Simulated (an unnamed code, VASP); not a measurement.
## Two plane-wave programs on Al24H3NO36

```
Al O N H
1.0
     9.51800    0.00000    0.00000
    -4.75900    8.24283    0.00000
     0.00000    0.00000   21.50635
Al O N H
24 36 1 3
Direct
  0.00000 0.00000 0.21692
  0.33580 0.16720 0.30279
  0.99723 0.99873 0.35473
  0.33333 0.16667 0.11625
  0.16667 0.33333 0.19418
  0.16767 0.33611 0.31664
  0.00000 0.50000 0.21692
  0.33431 0.66500 0.30541
  0.99867 0.50011 0.36008
  0.33333 0.66667 0.11625
  0.16667 0.83333 0.19418
  0.16624 0.83332 0.31793
  0.50000 0.00000 0.21692
  0.83271 0.16724 0.30596
  0.50054 0.00042 0.36015
  0.83333 0.16667 0.11625
  0.66667 0.33333 0.19418
  0.66429 0.33500 0.31731
  0.50000 0.50000 0.21692
  0.82850 0.66446 0.30521
  0.50863 0.50958 0.38472
  0.83333 0.66667 0.11625
  0.66667 0.83333 0.19418
  0.66372 0.82949 0.31724
  0.15312 0.00000 0.15521
  0.00000 0.15312 0.15521
  0.34688 0.34688 0.15521
  0.49325 0.17517 0.35876
  0.33011 0.32555 0.35957
  0.18111 0.00886 0.35811
  0.01000 0.33505 0.25859
  0.16515 0.17601 0.25878
  0.32052 0.48624 0.25737
  0.15312 0.50000 0.15521
  0.00000 0.65312 0.15521
  0.34688 0.84688 0.15521
  0.49343 0.67083 0.35720
  0.32479 0.81988 0.35891
  0.17951 0.50491 0.35937
  0.01061 0.83658 0.25933
  0.16424 0.67595 0.25868
  0.32332 0.98782 0.25800
  0.65312 0.00000 0.15521
  0.50000 0.15312 0.15521
  0.84688 0.34688 0.15521
  0.99774 0.17748 0.35892
  0.82253 0.31982 0.35907
  0.68025 0.00379 0.35896
  0.51101 0.33255 0.25660
  0.66417 0.17509 0.25880
  0.82369 0.48875 0.25825
  0.65312 0.50000 0.15521
  0.50000 0.65312 0.15521
  0.84688 0.84688 0.15521
  0.99367 0.67571 0.35900
  0.82206 0.81775 0.35931
  0.67555 0.50494 0.35710
  0.51120 0.83554 0.25826
  0.66678 0.67961 0.25621
  0.82699 0.99059 0.25967
  0.49632 0.49367 0.47259
  0.38530 0.32442 0.44215
  0.42913 0.53303 0.49364
  0.59491 0.53504 0.49339
```

Alike in both runs: task single point; functional PBE; dispersion D3(BJ); k mesh 1 × 1 × 1; occupations gaussian, width 0.03 eV; no spin polarisation.

|  | VASP | unnamed code |
| --- | --- | --- |
| version | VASP 6.6.1 | unnamed code |
| potentials or method | VASP PAW PBE potentials, release 64 (Al, O, N, H) | scalar-relativistic, plane waves, PAW |
| plane-wave cutoff (eV) | 520 | 420 |
| valence electrons in the cell | 296 | 296 |

The unnamed code gave:

- rms of the force components (eV/Å): 1.345

**Question.** Which values does VASP return?

**Answer.** rms of the force components (eV/Å): 1.343.

Cost of the runs:

- unnamed code: 1.6 s of wall time on 1 NVIDIA H100 GPU, with 4 threads of an AMD EPYC 7R13 (Zen 3).

Each time is that of a single run on a shared host, so it is rough. A time includes anything else that the run computed. The unnamed code was a development build. These times show the scale of the cost.
